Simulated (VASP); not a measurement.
# HfC in VASP: further runs

HfC is run at these levels: PBEsol; tasks: single point, relaxation of shape and atoms at fixed volume.

Program: VASP 6.6.1. These are calculated values, not measurements. Logs are shortened: lines on timing, memory, paths and dates and some standing lists are left out, and cuts for length are marked.

## (1) The cell of the first run

The structure is hexagonal, space group P-6m2 (No. 187). The conventional cell has a = 3.228 Å, b = 3.228 Å, c = 2.898 Å, α = 90.00°, β = 90.00°, γ = 120.00°. Hf (site symmetry -6m2) has 6 C at 2.36 Å and 2 Hf at 2.90 Å within 3.1 Å. C (site symmetry -6m2) has 6 Hf at 2.36 Å and 2 C at 2.90 Å within 3.1 Å.

## (2) Single point, PBEsol (13.08 Å³/atom)

INCAR

```
SYSTEM = HfC
ALGO = Normal ; EDIFF = 1E-6
ENCUT = 520 ; GGA = PS
ISIF = 2 ; ISMEAR = 0
LASPH = .True. ; LCHARG = .False.
LREAL = .False. ; LWAVE = .False.
NBANDS = 14 ; NELM = 100
PREC = Accurate ; SIGMA = 0.05
```

KPOINTS

```
k-points
0
Gamma
  12 12 10
  0 0 0
```

POSCAR

```
HfC
1.0
    3.2281753235      0.0000000000      0.0000000000
   -1.6140876618      2.7956818381      0.0000000000
    0.0000000000      0.0000000000      2.8982581905
Hf C
1 1
Direct
    0.0000000000      0.0000000000      0.0000000000
    0.6666666667      0.3333333333      0.5000000000
```

Potentials or basis: VASP PAW PBE potentials, release 64 (Hf_pv, C).

Started as:

```bash
cat potpaw_PBE.64/Hf_pv/POTCAR potpaw_PBE.64/C/POTCAR > POTCAR
mpirun -np 1 vasp_std > vasp.out
```

OUTCAR:

```text
SYSTEM = HfC
   EDIFF = 1E-6
   ENCUT = 520
   GGA = PS
   ISIF = 2
   ISMEAR = 0
   LASPH = .True.
   LREAL = .False.
   NELM = 100
   PREC = Accurate

 ion  position               nearest neighbor table
   1  0.000  0.000  0.000-   2 2.36   2 2.36   2 2.36   2 2.36   2 2.36   2 2.36
   2  0.667  0.333  0.500-   1 2.36   1 2.36   1 2.36   1 2.36   1 2.36   1 2.36

  LATTYP: Found a hexagonal cell.
 ALAT       =     3.2281753235
 C/A-ratio  =     0.8978007388

  Lattice vectors:

 A1 = (   3.2281753235,   0.0000000000,   0.0000000000)
 A2 = (  -1.6140876618,   2.7956818381,   0.0000000000)
 A3 = (   0.0000000000,   0.0000000000,   2.8982581905)

Analysis of symmetry for initial positions (statically):
=====================================================================
 Subroutine PRICEL returns:
 Original cell was already a primitive cell.

 Routine SETGRP: Setting up the symmetry group for a
 hexagonal supercell.

 Subroutine GETGRP returns: Found 12 space group operations
 (whereof 12 operations were pure point group operations)
 out of a pool of 24 trial point group operations.

The static configuration has the point symmetry D_3h.

Analysis of symmetry for dynamics (positions and initial velocities):
=====================================================================
 Subroutine PRICEL returns:
 Original cell was already a primitive cell.

 Routine SETGRP: Setting up the symmetry group for a
 hexagonal supercell.

 Subroutine GETGRP returns: Found 12 space group operations
 (whereof 12 operations were pure point group operations)
 out of a pool of 24 trial point group operations.

The dynamic configuration has the point symmetry D_3h.

 Subroutine INISYM returns: Found 12 space group operations
 (whereof 12 operations are pure point group operations),
 and found     1 'primitive' translations

----------------------------------------------------------------------------------------

                                     Primitive cell

  volume of cell :      26.1566

  direct lattice vectors                    reciprocal lattice vectors
     3.228175323  0.000000000  0.000000000     0.309772518  0.178847247  0.000000000
    -1.614087662  2.795681838  0.000000000     0.000000000  0.357694494  0.000000000
     0.000000000  0.000000000  2.898258190     0.000000000  0.000000000  0.345034822

  length of vectors
     3.228175323  3.228175324  2.898258190     0.357694494  0.357694494  0.345034822

  position of ions in fractional coordinates (direct lattice)
     0.000000000  0.000000000  0.000000000
     0.666666667  0.333333333  0.500000000

  ion indices of the primitive-cell ions
   primitive index   ion index
                 1           1
                 2           2

----------------------------------------------------------------------------------------

 KPOINTS: k-points

Automatic generation of k-mesh.
 Grid dimensions read from file:
 generate k-points for:   12   12   10

 Generating k-lattice:

  Cartesian coordinates                     Fractional coordinates (reciprocal lattice)
     0.025814377  0.014903937  0.000000000     0.083333333  0.000000000  0.000000000
     0.000000000  0.029807874  0.000000000     0.000000000  0.083333333  0.000000000
     0.000000000  0.000000000  0.034503482     0.000000000  0.000000000  0.100000000

  Length of vectors
     0.029807874  0.029807874  0.034503482

  Shift w.r.t. Gamma in fractional coordinates (k-lattice)
     0.000000000  0.000000000  0.000000000

 Subroutine IBZKPT returns following result:
 ===========================================

 Found    114 irreducible k-points:

 Following reciprocal coordinates:
            Coordinates               Weight
  0.000000  0.000000  0.000000      1.000000
  0.083333  0.000000  0.000000      6.000000
  0.166667  0.000000  0.000000      6.000000
  0.250000  0.000000  0.000000      6.000000
  0.333333  0.000000  0.000000      6.000000
  0.416667  0.000000  0.000000      6.000000
[... 16 lines left out ...]
  0.250000  0.000000  0.100000     12.000000
  0.333333  0.000000  0.100000     12.000000
 [... further k-points ...]
   k-points           NKPTS =    114   k-points in BZ     NKDIM =    114   number of bands    NBANDS=     14
   number of dos      NEDOS =    301   number of ions     NIONS =      2
   total plane-waves  NPLWV =  13824
   dimension x,y,z NGX =    24 NGY =   24 NGZ =   24
   dimension x,y,z NGXF=    48 NGYF=   48 NGZF=   48
   ions per type =               1   1
   NGX,Y,Z   is equivalent  to a cutoff of  12.36, 12.36, 13.77 a.u.
   NGXF,Y,Z  is equivalent  to a cutoff of  24.72, 24.72, 27.53 a.u.
 SYSTEM =  HfC
   PREC   = accura    normal or accurate (medium, high low for compatibility)
   ISTART =      0    job   : 0-new  1-cont  2-samecut
   ICHARG =      2    charge: 1-file 2-atom 10-const
   ISPIN  =      1    spin polarized calculation?
   LNONCOLLINEAR =      F non collinear calculations
   LSORBIT =      F    spin-orbit coupling
   LASPH  =      T    aspherical Exc in radial PAW
   ENCUT  =  520.0 eV  38.22 Ry    6.18 a.u.   6.00  6.00  5.39*2*pi/ulx,y,z
   NELM   =    100;   NELMIN=  2; NELMDL= -5     # of ELM steps
   EDIFF  = 0.1E-05   stopping-criterion for ELM
   LREAL  =      F    real-space projection
   EDIFFG = 0.1E-04   stopping-criterion for IOM
   NSW    =      0    number of steps for IOM
   IBRION =     -1    ionic relax: 0-MD 1-quasi-New 2-CG
   NFREE  =      0    steps in history (QN), initial steepest desc. (CG)
   ISIF   =      2    stress and relaxation
   ISYM   =      2    0-nonsym 1-usesym 2-fastsym
   POTIM  = 0.5000    time-step for ionic-motion
   TEBEG  =    0.0;   TEEND  =   0.0 temperature during run
   PSTRESS=    0.0 pullay stress
   NELECT =      14.0000    total number of electrons
   NUPDOWN=      -1.0000    fix difference up-down
   EMIN   =  10.00;   EMAX   =-10.00  energy-range for DOS
   EFERMI =   0.00;   METHOD = LEGACY
   ISMEAR =     0;   SIGMA  =   0.05  broadening in eV -4-tet -1-fermi 0-gaus
   EFERMI_NEDOS =   21; number of points for ismear=-14 and -15
   IALGO  =     38    algorithm
   IMIX   =      4    mixing-type and parameters
     AMIX     =   0.40;   BMIX     =  1.00
     AMIX_MAG =   1.60;   BMIX_MAG =  1.00
  volume/ion in A,a.u.               =      13.08        88.26
  Fermi-wavevector in a.u.,A,eV,Ry     =   1.329200  2.511823 24.038386  1.766772
  Thomas-Fermi vector in A             =   2.458380
   LORBIT       =      0    0 simple, 1 ext, 2 COOP (PROOUT), +10 PAW based schemes
   GGA     = PS    functional components
   LHFCALC =     F    Hartree Fock is set to
   AEXX    =    0.0000 exact exchange contribution
   IVDW    =     0    specifies the selected vdW correction
   LEPSILON=     F    determine dielectric tensor
   LRPA    =     F    only Hartree local field effects (RPA)
 non-spin polarized calculation
 Gauss-broadening in eV      SIGMA  =   0.05
  energy-cutoff  :      520.00
  volume of cell :       26.16
 maximum number of plane-waves:       723
   NGX = 13   NGY = 13   NGZ = 11

 number of electron      14.0000001 magnetization

 Free energy of the ion-electron system (eV)
  ---------------------------------------------------
  ext. energy  EPLUGINS =         0.00000000
  ---------------------------------------------------
  free energy    TOTEN  =       -20.62306492 eV

  energy without entropy =      -20.62276922  energy(sigma->0) =      -20.62291707

 E-fermi :   5.3683     XC(G=0): -12.1685

 val. band max:        5.3635709011   @ k =   0.5000   0.0000   0.1000
 cond. band min:       5.3788063260   @ k =   0.3333   0.3333   0.5000
 fundamental gap:      0.0152354249
 Fermi energy:         5.3683374708

 k-point     1 :       0.0000    0.0000    0.0000
  band No.  band energies     occupation
      1     -24.2720      2.00000
      2     -24.2720      2.00000
      3     -23.8500      2.00000
      4      -6.5130      2.00000
      5       3.8051      2.00000
      6       3.8051      2.00000
      7       4.2069      2.00000
      8       7.1228      0.00000
      9      10.3053      0.00000
     10      11.7102      0.00000
     11      11.7102      0.00000
     12      12.2236      0.00000
     13      12.2236      0.00000
     14      19.0371      0.00000

 k-point     2 :       0.0833    0.0000    0.0000
  band No.  band energies     occupation
      1     -24.3156      2.00000
      2     -24.2816      2.00000
      3     -23.8450      2.00000
      4      -6.3677      2.00000
      5       3.4321      2.00000
      6       3.9229      2.00000
      7       4.3354      2.00000
      8       6.8976      0.00000
      9      10.8118      0.00000
     10      11.6556      0.00000
     11      11.9058      0.00000
     12      11.9663      0.00000
     13      12.1467      0.00000
     14      18.9595      0.00000

 k-point     3 :       0.1667    0.0000    0.0000
  band No.  band energies     occupation
      1     -24.4327      2.00000
      2     -24.3078      2.00000
      3     -23.8315      2.00000
      4      -5.9587      2.00000
      5       2.6585      2.00000
      6       4.2521      2.00000
      7       4.5876      2.00000
      8       6.3823      0.00000
      9      11.1614      0.00000
     10      11.5104      0.00000
     11      11.9672      0.00000
     12      12.0550      0.00000
     13      12.5352      0.00000
     14      18.8092      0.00000
[... 324 lines left out ...]
 k-point    23 :       0.2500    0.0000    0.1000
  band No.  band energies     occupation
      1     -24.5753      2.00000
      2     -24.3324      2.00000
      3     -23.9175      2.00000
      4      -5.1974      2.00000
      5       1.9595      2.00000
      6       4.5684      2.00000
      7       4.6911      2.00000
      8       5.7424      0.00000
      9      10.1959      0.00000
     10      10.7179      0.00000
     11      12.6449      0.00000
     12      12.9258      0.00000
     13      14.1042      0.00000
     14      18.5702      0.00000

 k-point    24 :       0.3333    0.0000    0.1000
  band No.  band energies     occupation
      1     -24.7249      2.00000
      2     -24.3673      2.00000
      3     -23.8968      2.00000
      4      -4.5858      2.00000
      5       1.2510      2.00000
      6       4.5104      2.00000
      7       5.0500      2.00000
      8       5.4970      0.00027
      9      10.3874      0.00000
     10      10.7268      0.00000
     11      12.6719      0.00000
     12      12.8188      0.00000
     13      15.1963      0.00000
     14      18.7653      0.00000

 [... further k-points ...]

------------------------ aborting loop because EDIFF is reached ----------------------------------------

  FORCE on cell =-STRESS in cart. coord.  units (eV):
  Direction    XX          YY          ZZ          XY          YZ          ZX
  --------------------------------------------------------------------------------------
  -------------------------------------------------------------------------------------
  Total       -0.7357936     -0.7357936     -0.8168770      0.0000000      0.0000000     -0.0000000
  in kB      -45.0696974    -45.0696974    -50.0363144      0.0000000      0.0000000     -0.0000000
  external PRESSURE =     -46.7252364 kB  Pullay stress =       0.0000000 kB

 VOLUME and BASIS-vectors are now :
 -----------------------------------------------------------------------------
  energy-cutoff  :      520.00
  volume of cell :       26.16
      direct lattice vectors                 reciprocal lattice vectors
     3.228175323  0.000000000  0.000000000     0.309772518  0.178847247  0.000000000
    -1.614087662  2.795681838  0.000000000     0.000000000  0.357694494  0.000000000
     0.000000000  0.000000000  2.898258190     0.000000000  0.000000000  0.345034822

 POSITION                                       TOTAL-FORCE (eV/Angst)
 -----------------------------------------------------------------------------------
      0.00000      0.00000      0.00000         0.000000      0.000000      0.000000
      1.61409      0.93189      1.44913         0.000000      0.000000      0.000000
 -----------------------------------------------------------------------------------
    total drift:                               -0.000000      0.000000      0.000000

  FREE ENERGIE OF THE ION-ELECTRON SYSTEM (eV)
  ---------------------------------------------------
  free  energy   TOTEN  =       -20.6230649183 eV

  energy  without entropy=      -20.6227692217  energy(sigma->0) =      -20.62291707
```

Wall time 19 s (1 thread of Intel Xeon Platinum 8259CL at 2.50GHz (Skylake/Cascade Lake), shared host); peak memory 0.17 GiB.

What came out:

```
Free energy            : -20.6231 eV
Pressure               : -4.7 GPa
Band gap on the k mesh : zero (bands 7 and 8 overlap by 0.03 eV)
```

Stress tensor (GPa, compression positive):
```
-4.51  0.00  0.00
 0.00 -4.51  0.00
 0.00  0.00 -5.00
```

Levels at points of the mesh, in eV from the Fermi level:
```csv
k point,band 4,band 5,band 6,band 7,band 8,band 9,band 10,band 11
"(0.00, 0.00, 0.00)",-11.88,-1.56,-1.56,-1.16,1.75,4.94,6.34,6.34
"(0.50, 0.00, 0.00)",-9.32,-4.86,-0.85,-0.42,0.34,5.60,5.84,6.37
"(0.00, 0.00, 0.50)",-8.35,-6.05,-0.41,-0.41,2.16,2.16,5.36,5.36
"(0.50, 0.00, 0.50)",-9.08,-3.93,-2.28,-2.27,1.74,6.56,7.16,7.99
```

Caveat: the cell stands under tension; the PAW data sets were made with another functional, which shifts forces and pressure a little; spin-orbit coupling is left out, which moves the levels of the heavy elements.

(Continued in part 2 of 2.)

The gap in the log of VASP goes by the Fermi energy; the results here count the filled bands.